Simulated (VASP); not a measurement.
# Mg2NCl (P1) in VASP: a series of runs

Mg2NCl is run at these levels: PBE; tasks: single point.

All numbers are computed with VASP 6.6.1; they aren't measurements. Logs are shortened: lines on timing, memory, paths and dates and some standing lists are left out, and cuts for length are marked.

## (1) The cell of the first run

The typed cell holds 16 atoms: a = 6.703 Å, b = 6.703 Å, c = 7.188 Å, α = 62.21°, β = 62.21°, γ = 60.00°.

## (2) Single point, PBE

Contents of INCAR:

```
SYSTEM = Mg2NCl
ALGO = Normal
EDIFF = 1E-6
ENCUT = 520
GGA = PE
GGA_COMPAT = .FALSE.
ISIF = 2
ISMEAR = -1
ISYM = -1
LASPH = .TRUE.
LCHARG = .TRUE.
LELF = .TRUE.
LREAL = Auto
LVHAR = .TRUE.
LWAVE = .FALSE.
NBANDS = 46
NELM = 120
PREC = Accurate
SIGMA = 0.1551
```

Contents of KPOINTS:

```
explicit points
4
Reciprocal
  0.25000000   0.25000000   0.25000000 2
  0.25000000   0.25000000   0.75000000 2
  0.25000000   0.75000000   0.25000000 2
  0.25000000   0.75000000   0.75000000 2
```

Contents of POSCAR:

```
Mg2NCl
1.0
    3.3516140000     -5.8051650000      0.0000000000
   -3.3516140000     -5.8051650000      0.0000000000
    0.0000000000     -3.8701100000     -6.0577060000
Mg N Cl
8 4 4
Direct
    0.7591639248      0.6746097368      0.3372225394
    0.2440049065      0.6617728834      0.3553533301
    0.7167534177      0.1783146237      0.3477752139
    0.2753654144      0.1813125193      0.3569999931
    0.2463362358      0.2778983429      0.6800552883
    0.8764288039      0.2177694237      0.6663032178
    0.3150869097      0.7555979590      0.6722828741
    0.8069639707      0.7855062491      0.6457588070
    0.0017142682     -0.0156585558      0.4652043199
    0.4918962672     -0.0426432114      0.5381826058
    0.0148404947      0.4791102465      0.4890050788
    0.5071499455      0.5098364124      0.4999897651
    0.4648580551      0.4396561673      0.0283774089
   -0.0313009364      0.4699354828      0.0515574708
    0.4859226834     -0.0090818130     -0.0510871607
   -0.0079003363     -0.0391026167      0.0532909653
```

Potentials or basis: VASP PAW PBE potentials, release 64 (Mg, N, Cl).

Command:

```
cat potpaw_PBE.64/Mg/POTCAR potpaw_PBE.64/N/POTCAR potpaw_PBE.64/Cl/POTCAR > POTCAR
mpirun -np 1 vasp_std > vasp.out
```

OUTCAR:

```text
SYSTEM = Mg2NCl
   EDIFF = 1E-6
   ENCUT = 520
   GGA = PE
   ISIF = 2
   ISMEAR = -1
   ISYM = -1
   LASPH = .TRUE.
   LREAL = Auto
   NELM = 120
   PREC = Accurate

 ion  position               nearest neighbor table
   1  0.759  0.675  0.337-  11 2.00  12 2.06  10 2.37  14 2.47  16 2.58   7 2.81   8 2.83   6 2.86
                             2 3.27   3 3.28   4 3.33   4 3.39   2 3.44   3 3.44
   2  0.244  0.662  0.355-  12 2.04  11 2.05   9 2.20   5 2.54   8 2.67  16 2.75  13 2.78   7 2.91
                            15 3.03   4 3.12   3 3.21   1 3.27   1 3.44   3 3.50   4 3.60
   3  0.717  0.178  0.348-   9 2.01  10 2.18  12 2.41   8 2.50  16 2.56  14 2.70  13 2.85   5 2.91
                             4 2.92   6 3.10   2 3.21   1 3.28   1 3.44   2 3.50
   4  0.275  0.181  0.357-  10 1.95  11 2.16  13 2.40   9 2.42   6 2.54   5 2.59   7 2.67   3 2.92
                            14 3.01   2 3.12   1 3.33   1 3.39   2 3.60
   5  0.246  0.278  0.680-  11 2.07  10 2.30  12 2.42  15 2.52   2 2.54   4 2.59   6 2.75  14 2.90
                             3 2.91  16 2.94   8 3.19   7 3.32   7 3.43   8 3.55
   6  0.876  0.218  0.666-  11 2.00   9 2.22   4 2.54  12 2.67  16 2.74   5 2.75   1 2.86   7 3.02
                            13 3.07  15 3.07   3 3.10   8 3.23   8 3.53
   7  0.315  0.756  0.672-  10 1.87  12 2.05   9 2.56   4 2.67  13 2.69   1 2.81   2 2.91  16 3.01
                             6 3.02   8 3.31   5 3.32   8 3.40   5 3.43
   8  0.807  0.786  0.646-   9 1.93  10 2.16  11 2.29   3 2.50  15 2.60   2 2.67   1 2.83  14 3.01
                             5 3.19   6 3.23   7 3.31   7 3.40   6 3.53   5 3.55
   9  0.002  0.984  0.465-   8 1.93   3 2.01   2 2.20   6 2.22   4 2.42   7 2.56
  10  0.492  0.957  0.538-   7 1.87   4 1.95   8 2.16   3 2.18   5 2.30   1 2.37
  11  0.015  0.479  0.489-   6 2.00   1 2.00   2 2.05   5 2.07   4 2.16   8 2.29
  12  0.507  0.510  0.500-   2 2.04   7 2.05   1 2.06   3 2.41   5 2.42   6 2.67
  13  0.465  0.440  0.028-   4 2.40   7 2.69   2 2.78   3 2.85   6 3.07
  14  0.969  0.470  0.052-   1 2.47   3 2.70   5 2.90   4 3.01   8 3.01
  15  0.486  0.991  0.949-   5 2.52   8 2.60   2 3.03   6 3.07
  16  0.992  0.961  0.053-   3 2.56   1 2.58   6 2.74   2 2.75   5 2.94   7 3.01

IMPORTANT INFORMATION: All symmetrisations will be switched off!
NOSYMM: (Re-)initialisation of all symmetry stuff for point group C_1.

----------------------------------------------------------------------------------------

                                     Primitive cell

  volume of cell :     235.7256

  direct lattice vectors                    reciprocal lattice vectors
     3.351614000 -5.805165000  0.000000000     0.149181857 -0.086130196  0.055026331
    -3.351614000 -5.805165000  0.000000000    -0.149181857 -0.086130196  0.055026331
     0.000000000 -3.870110000 -6.057706000     0.000000000  0.000000000 -0.165078992

  length of vectors
     6.703227363  6.703227363  7.188431915     0.180835655  0.180835655  0.165078992

  position of ions in fractional coordinates (direct lattice)
     0.759163925  0.674609737  0.337222539
     0.244004907  0.661772883  0.355353330
     0.716753418  0.178314624  0.347775214
     0.275365414  0.181312519  0.356999993
     0.246336236  0.277898343  0.680055288
     0.876428804  0.217769424  0.666303218
[... 8 lines left out ...]
     0.485922683  0.990918187  0.948912839
     0.992099664  0.960897383  0.053290965

  ion indices of the primitive-cell ions
   primitive index   ion index
                 1           1
                 2           2
                 3           3
                 4           4
                 5           5
                 6           6
[... 8 lines left out ...]
                15          15
                16          16

----------------------------------------------------------------------------------------

 KPOINTS: explicit points

Read explicit list of k-points.

 Found      4 k-points:

 Following reciprocal coordinates:
            Coordinates               Weight
  0.250000  0.250000  0.250000      0.250000
  0.250000  0.250000  0.750000      0.250000
  0.250000  0.750000  0.250000      0.250000
  0.250000  0.750000  0.750000      0.250000
   k-points           NKPTS =      4   k-points in BZ     NKDIM =      4   number of bands    NBANDS=     46
   number of dos      NEDOS =    301   number of ions     NIONS =     16
   total plane-waves  NPLWV = 135000
   dimension x,y,z NGX =    50 NGY =   50 NGZ =   54
   dimension x,y,z NGXF=   100 NGYF=  100 NGZF=  108
   ions per type =               8   4   4
   NGX,Y,Z   is equivalent  to a cutoff of  12.40, 12.40, 12.49 a.u.
   NGXF,Y,Z  is equivalent  to a cutoff of  24.80, 24.80, 24.98 a.u.
 SYSTEM =  Mg2NCl
   PREC   = accura    normal or accurate (medium, high low for compatibility)
   ISTART =      0    job   : 0-new  1-cont  2-samecut
   ICHARG =      2    charge: 1-file 2-atom 10-const
   ISPIN  =      1    spin polarized calculation?
   LNONCOLLINEAR =      F non collinear calculations
   LSORBIT =      F    spin-orbit coupling
   LASPH  =      T    aspherical Exc in radial PAW
   ENCUT  =  520.0 eV  38.22 Ry    6.18 a.u.  12.46 12.46 13.37*2*pi/ulx,y,z
   NELM   =    120;   NELMIN=  2; NELMDL= -5     # of ELM steps
   EDIFF  = 0.1E-05   stopping-criterion for ELM
   LREAL  =      T    real-space projection
   EDIFFG = 0.1E-04   stopping-criterion for IOM
   NSW    =      0    number of steps for IOM
   IBRION =     -1    ionic relax: 0-MD 1-quasi-New 2-CG
   NFREE  =      0    steps in history (QN), initial steepest desc. (CG)
   ISIF   =      2    stress and relaxation
   ISYM   =     -1    0-nonsym 1-usesym 2-fastsym
   POTIM  = 0.5000    time-step for ionic-motion
   TEBEG  =    0.0;   TEEND  =   0.0 temperature during run
   PSTRESS=    0.0 pullay stress
   NELECT =      64.0000    total number of electrons
   NUPDOWN=      -1.0000    fix difference up-down
   EMIN   =  10.00;   EMAX   =-10.00  energy-range for DOS
   EFERMI =   0.00;   METHOD = LEGACY
   ISMEAR =    -1;   SIGMA  =   0.16  broadening in eV -4-tet -1-fermi 0-gaus
   EFERMI_NEDOS =   21; number of points for ismear=-14 and -15
   IALGO  =     38    algorithm
   IMIX   =      4    mixing-type and parameters
     AMIX     =   0.40;   BMIX     =  1.00
     AMIX_MAG =   1.60;   BMIX_MAG =  1.00
  volume/ion in A,a.u.               =      14.73        99.42
  Fermi-wavevector in a.u.,A,eV,Ry     =   1.060065  2.003233 15.289386  1.123738
  Thomas-Fermi vector in A             =   2.195433
   LORBIT       =      0    0 simple, 1 ext, 2 COOP (PROOUT), +10 PAW based schemes
   GGA     = PE    functional components
   LHFCALC =     F    Hartree Fock is set to
   AEXX    =    0.0000 exact exchange contribution
   IVDW    =     0    specifies the selected vdW correction
   LEPSILON=     F    determine dielectric tensor
   LRPA    =     F    only Hartree local field effects (RPA)
 non-spin polarized calculation
  energy-cutoff  :      520.00
  volume of cell :      235.73
 maximum number of plane-waves:      6346
 NGX is ok and might be reduce to    50
   NGX = 25   NGY = 25   NGZ = 27

 number of electron      63.9999999 magnetization

 Free energy of the ion-electron system (eV)
  ---------------------------------------------------
  ext. energy  EPLUGINS =         0.00000000
  ---------------------------------------------------
  free energy    TOTEN  =       -67.33839895 eV

  energy without entropy =      -67.33643438  energy(sigma->0) =      -67.33741666

 E-fermi :   5.0023     XC(G=0):  -9.7499

 val. band max:        3.8942344533   @ k =   0.2500   0.2500   0.2500
 cond. band min:       6.0047617516   @ k =   0.2500   0.2500   0.2500
 fundamental gap:      2.1105272983
 Fermi energy:         5.0022750503

 k-point     1 :       0.2500    0.2500    0.2500
  band No.  band energies     occupation
      1     -12.5104      2.00000
      2     -11.8740      2.00000
      3     -11.4632      2.00000
      4     -11.0941      2.00000
      5      -9.5614      2.00000
      6      -8.9023      2.00000
[... 36 lines left out ...]
     43      10.3896      0.00000
     44      10.7566      0.00000

 k-point     2 :       0.2500    0.2500    0.7500
  band No.  band energies     occupation
      1     -12.4891      2.00000
      2     -11.8728      2.00000
      3     -11.4614      2.00000
      4     -11.1038      2.00000
      5      -9.6205      2.00000
      6      -8.9104      2.00000
[... 36 lines left out ...]
     43      10.2632      0.00000
     44      10.3774      0.00000

 k-point     3 :       0.2500    0.7500    0.2500
  band No.  band energies     occupation
      1     -12.4061      2.00000
      2     -11.9866      2.00000
      3     -11.4327      2.00000
      4     -11.1370      2.00000
      5      -9.4857      2.00000
      6      -9.0519      2.00000
[... 36 lines left out ...]
     43      10.5119      0.00000
     44      10.7179      0.00000

 k-point     4 :       0.2500    0.7500    0.7500
  band No.  band energies     occupation
      1     -12.4060      2.00000
      2     -11.9843      2.00000
      3     -11.4374      2.00000
      4     -11.1370      2.00000
      5      -9.4785      2.00000
      6      -9.0585      2.00000
[... 36 lines left out ...]
     43      10.4093      0.00000
     44      10.6225      0.00000
 [bands above 44 left out]

------------------------ aborting loop because EDIFF is reached ----------------------------------------

  FORCE on cell =-STRESS in cart. coord.  units (eV):
  Direction    XX          YY          ZZ          XY          YZ          ZX
  --------------------------------------------------------------------------------------
  -------------------------------------------------------------------------------------
  Total        5.0451827      6.6934059      9.5562022     -1.3084535     -4.9526602     -2.8881334
  in kB       34.2910459     45.4936724     64.9514962     -8.8932836    -33.6621900    -19.6300351
  external PRESSURE =      48.2454048 kB  Pullay stress =       0.0000000 kB

 VOLUME and BASIS-vectors are now :
 -----------------------------------------------------------------------------
  energy-cutoff  :      520.00
  volume of cell :      235.73
      direct lattice vectors                 reciprocal lattice vectors
     3.351614000 -5.805165000  0.000000000     0.149181857 -0.086130196  0.055026331
    -3.351614000 -5.805165000  0.000000000    -0.149181857 -0.086130196  0.055026331
     0.000000000 -3.870110000 -6.057706000     0.000000000  0.000000000 -0.165078992

 POSITION                                       TOTAL-FORCE (eV/Angst)
 -----------------------------------------------------------------------------------
      0.28339     -9.62838     -2.04280        -0.845499      0.988639      0.199240
     -1.40020     -6.63345     -2.15263        -0.798161     -1.681560      1.697084
      1.80464     -6.54195     -2.10672        -1.397446     -1.434777      0.592814
      0.31523     -4.03272     -2.16260        -0.766022      2.033222      2.462456
     -0.10578     -5.67516     -4.11958         1.571013     -1.998079     -1.452440
      2.20757     -8.93067     -4.03627        -1.942920      2.899211     -0.540120
[... 8 lines left out ...]
     -1.69255    -12.24570     -5.74824         0.503330     -0.524253     -0.466891
      0.10458    -11.54371     -0.32282        -0.368545      0.601118      1.014812
 -----------------------------------------------------------------------------------
    total drift:                                0.000569     -0.000993     -0.002102

  FREE ENERGIE OF THE ION-ELECTRON SYSTEM (eV)
  ---------------------------------------------------
  free  energy   TOTEN  =       -67.3383989470 eV

  energy  without entropy=      -67.3364343810  energy(sigma->0) =      -67.33741666
```

Wall time 98 s (1 thread of AMD EPYC 7R13 (Zen 3), shared host); peak memory 0.32 GiB.

What came out:

```
Free energy            : -67.3384 eV
Pressure               : 4.8 GPa
Largest force          : 3.532 eV/Å
Band gap on the k mesh : 2.11 eV
```

Forces in eV/Å, atoms in the order of the input:
```
Mg  -0.845  0.989  0.199
Mg  -0.798 -1.682  1.697
Mg  -1.397 -1.435  0.593
Mg  -0.766  2.033  2.462
Mg   1.571 -1.998 -1.452
Mg  -1.943  2.899 -0.540
Mg   0.830  2.597 -1.032
Mg   0.003  1.526 -2.290
N    1.109 -2.647 -1.145
N    0.057 -2.673  1.496
N    0.955 -0.868 -1.501
N    0.885  1.672 -0.343
Cl   0.327 -0.891  0.194
Cl  -0.121  0.400  1.114
Cl   0.503 -0.524 -0.467
Cl  -0.369  0.601  1.015
```

Levels at points of the mesh, in eV from the valence-band top:
```csv
k point,band 30,band 31,band 32,band 33,band 34,band 35
"(0.25, 0.25, 0.25)",-0.79,-0.44,0.00,2.11,3.08,3.48
```

Caveat: the cell stands under pressure; the atoms stand as in a frame of molecular dynamics; a shifted mesh leaves out Γ, where band edges can lie; forces of over 1 eV/Å act on the atoms, so gaps and moduli don't describe the material at rest. A k mesh can miss the band edges.

## (3) Single point, PBE

Contents of INCAR:

```
PREC = Accurate ; ENCUT = 520
EDIFF = 1E-6 ; ISMEAR = -1
SIGMA = 0.1551 ; LREAL = Auto
LASPH = T ; NELM = 120
ALGO = Normal ; ISIF = 2
LWAVE = F ; LCHARG = F
GGA = PE ; NBANDS = 46
GGA_COMPAT = F ; ISYM = -1
```

KPOINTS is that of step 2.

Contents of POSCAR:

```
Mg2NCl
1.0
    3.3546120000     -5.8103590000      0.0000000000
   -3.3546120000     -5.8103590000      0.0000000000
    0.0000000000     -3.8735730000     -6.0631260000
Mg N Cl
8 4 4
Direct
    0.7209951204      0.7077879299      0.3456853775
    0.2584656668      0.7115034548      0.3407818013
    0.7046090856      0.1957365245      0.3519545858
    0.2624459165      0.1958516278      0.3444676888
    0.2147887770      0.3073270497      0.7018813398
    0.8239539542      0.2360916321      0.6629542253
    0.2992240906      0.7275782490      0.7017615995
    0.7696832061      0.8024109851      0.6439696289
    0.0166932619     -0.0364455214      0.4847474718
    0.5190562156     -0.0099873817      0.4701830376
    0.0415091213      0.4889456653      0.4901405645
    0.5020223199      0.4953646200      0.5203588050
    0.4574644195      0.4679932079      0.0354638845
   -0.0025303905      0.4694204640      0.0384936747
    0.4846090035     -0.0111201598     -0.0394741920
   -0.0235806046     -0.0469335289      0.0536714889
```

Potentials or basis: VASP PAW PBE potentials, release 64 (Mg, N, Cl).

Command:

```
cat potpaw_PBE.64/Mg/POTCAR potpaw_PBE.64/N/POTCAR potpaw_PBE.64/Cl/POTCAR > POTCAR
mpirun -np 1 vasp_std > vasp.out
```

It took 96 s on 1 thread of AMD EPYC 7R13 (Zen 3), shared host; peak memory 0.31 GiB.

The run converged. Its results:

| Item | Value |
| --- | --- |
| Free energy | -68.6035 eV |
| Pressure | 2.5 GPa |
| Largest force | 2.899 eV/Å |
| Band gap on the k mesh | 2.77 eV |

Forces on the atoms (eV/Å):
```
Mg   1.061  0.192  0.358
Mg   0.160  0.985  0.488
Mg  -0.628 -1.991  1.163
Mg  -1.596  1.384  0.588
Mg   1.662 -1.317 -0.613
Mg  -0.717  0.380  0.286
Mg  -0.842 -0.175  0.341
Mg   1.384  0.428 -0.924
N   -1.557 -2.133 -1.196
N    0.970  0.393 -2.400
N   -1.480  2.090 -0.592
N    1.394  0.488  0.162
Cl   0.586 -0.999  0.757
Cl  -0.367  0.675  0.369
Cl   0.352 -0.212 -0.162
Cl  -0.384 -0.189  1.376
```

Stress tensor (GPa, compression positive):
```
 2.60  0.01 -1.52
 0.01  2.11  0.22
-1.52  0.22  2.74
```

Levels at points of the mesh, in eV from the valence-band top:
| k point | band 30 | band 31 | band 32 | band 33 | band 34 | band 35 |
| --- | --- | --- | --- | --- | --- | --- |
| (0.25, 0.25, 0.25) | -0.60 | -0.43 | 0.00 | 2.77 | 3.62 | 3.73 |

Caveat: the atoms stand as in a frame of molecular dynamics; a shifted mesh leaves out Γ, where band edges can lie; forces of over 1 eV/Å act on the atoms, so gaps and moduli don't describe the material at rest.

## (4) Single point, PBE

Contents of INCAR:

```
SYSTEM = Mg2NCl
  PREC = Accurate
  ENCUT = 520
  EDIFF = 1E-6
  ISMEAR = -1
  SIGMA = 0.1551
  LREAL = Auto
  LASPH = .True.
  NELM = 120
  ALGO = Normal
  ISIF = 2
  LWAVE = .False.
  LCHARG = .False.
  GGA = PE
  NBANDS = 46
  GGA_COMPAT = .False.
  ISYM = -1
```

KPOINTS is that of step 3.

Contents of POSCAR:

```
Mg2NCl
1.0
    3.3661690000     -5.8303750000      0.0000000000
   -3.3661690000     -5.8303750000      0.0000000000
    0.0000000000     -3.8869170000     -6.0840120000
Mg N Cl
8 4 4
Direct
    0.7205249180      0.7090418344      0.3551258610
    0.2503345773      0.7183906968      0.3371081451
    0.7200669206      0.2359141641      0.3394023549
    0.2421551184      0.2244011078      0.3208494658
    0.2390341329      0.3113908684      0.6862744518
    0.7771048306      0.2870334765      0.6448443889
    0.2760573141      0.7552539914      0.6968436288
    0.7809893973      0.7891102016      0.6418996215
    0.0313140272     -0.0029394520      0.5143684792
    0.5166116905     -0.0272938591      0.4908783875
   -0.0067724877      0.4668344524      0.5070412419
    0.5080201330      0.4748842447      0.5180727783
    0.4685277903      0.5102473237      0.0175800113
    0.0040318513      0.4911832688      0.0048426926
    0.4993481233      0.0077964513     -0.0386751374
   -0.0217475586     -0.0330521009      0.0348280049
```

Command:

```
cat potpaw_PBE.64/Mg/POTCAR potpaw_PBE.64/N/POTCAR potpaw_PBE.64/Cl/POTCAR > POTCAR
mpirun -np 1 vasp_std > vasp.out
```

Run time: 94 s. Hardware: 1 thread of AMD EPYC 7R13 (Zen 3), shared host; peak memory 0.32 GiB.

Results (log left out):

```yaml
Free_energy: -69.4011 eV
Pressure: -0.1 GPa
Largest_force: 2.672 eV/Å
Band_gap_on_the_k_mesh: 2.77 eV
```

Forces in eV/Å, atoms in the order of the input:
```
Mg   0.080  0.155  1.227
Mg  -0.692  0.078  0.383
Mg   0.815  1.192  0.416
Mg   0.648  0.216 -0.944
Mg   1.237  0.803  0.065
Mg   1.717  0.176 -2.017
Mg  -0.568 -0.813  0.607
Mg   0.169 -0.513 -0.630
N   -0.155  2.181  0.755
N   -1.164 -0.970 -0.355
N   -0.643 -2.593  0.044
N   -1.662  0.299  0.795
Cl   0.608 -0.210 -0.093
Cl  -0.170  0.512 -0.039
Cl   0.074  0.000 -0.415
Cl  -0.296 -0.514  0.201
```

Stress tensor (GPa, compression positive):
```
-0.19  0.63 -0.80
 0.63 -0.49  0.70
-0.80  0.70  0.45
```

Levels at points of the mesh, in eV from the valence-band top:
```tsv
k point	band 30	band 31	band 32	band 33	band 34	band 35
(0.25, 0.25, 0.25)	-0.51	-0.41	0.00	2.77	3.65	3.74
```

Caveat: the atoms stand as in a frame of molecular dynamics; a shifted mesh leaves out Γ, where band edges can lie; forces of over 1 eV/Å act on the atoms, so gaps and moduli don't describe the material at rest.

## (5) The runs side by side

| cell | gap on the mesh (eV) | pressure (GPa) | largest force (eV/Å) |
| --- | --- | --- | --- |
| a = 6.703, b = 6.703, c = 7.188 Å, angles 62.2, 62.2, 60.0°, 16 atoms, atomic positions A | 2.11 | 4.8 | 3.53 |
| a = 6.709, b = 6.709, c = 7.195 Å, angles 62.2, 62.2, 60.0°, 16 atoms, atomic positions B | 2.77 | 2.5 | 2.90 |
| a = 6.732, b = 6.732, c = 7.220 Å, angles 62.2, 62.2, 60.0°, 16 atoms, atomic positions C | 2.77 | -0.1 | 2.67 |

Alike in all rows: task single point; level PBE; potentials or basis VASP PAW PBE potentials, release 64 (Mg, N, Cl); no spin polarisation; k mesh 2 × 2 × 2, shifted; cutoff (eV) 520; smearing fermi-dirac 0.1551 eV.

Caveats: the atoms stand as in a frame of molecular dynamics; a shifted mesh leaves out Γ, where band edges can lie; forces of over 1 eV/Å act on the atoms, so gaps and moduli don't describe the material at rest; the cell stands under pressure (at least some runs).

Total energies depend on the potentials used, so only differences within one code and one set of settings carry meaning.
